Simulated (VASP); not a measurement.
A run of VASP 6.6.1:

POSCAR

```
BP
1.0
   -0.0302442092      2.2380714775      2.2380714775
    2.2380714775     -0.0302442092      2.2380714775
    2.2380714775      2.2380714775     -0.0302442092
B P
1 1
Direct
   -0.0005990595     -0.0005990595     -0.0005990595
    0.2505990595      0.2505990595      0.2505990595
```

INCAR.step1

```
PREC = Accurate ; ENCUT = 520
EDIFF = 1E-5 ; ISMEAR = 0
SIGMA = 0.01 ; LREAL = False
LASPH = True ; NELM = 100
ALGO = Normal ; ISIF = 2
LWAVE = True ; LCHARG = False
GGA = PE ; NBANDS = 11
```

Contents of INCAR.step2:

```
PREC = Accurate ; ENCUT = 520
EDIFF = 1E-6 ; ISMEAR = 0
SIGMA = 0.01 ; LREAL = False
LASPH = True ; NELM = 100
ALGO = Normal ; ISIF = 2
LWAVE = False ; LCHARG = False
GGA = PE ; LHFCALC = True
HFSCREEN = 0.2079 ; PRECFOCK = Normal
ISTART = 1 ; NBANDS = 11
```

KPOINTS

```
Automatic mesh
0
Gamma
  6 6 6
```

Potentials or basis: VASP PAW PBE potentials, release 64 (B, P).

Run with:

```sh
$ cat potpaw_PBE.64/B/POTCAR potpaw_PBE.64/P/POTCAR > POTCAR
$ cp INCAR.step1 INCAR
$ mpirun -np 1 vasp_std > vasp.out
$ cp INCAR.step2 INCAR
$ mpirun -np 1 vasp_std > vasp.out
```

Hardware: 1 thread of AMD EPYC 9R45 96-Core Processor (Zen 5), with other jobs on the host.

How long does it take, and how much memory?

Run time: 6 min on 1 thread of AMD EPYC 9R45 96-Core Processor (Zen 5) (shared host), peak memory 0.21 GiB. Counts: k points 32.
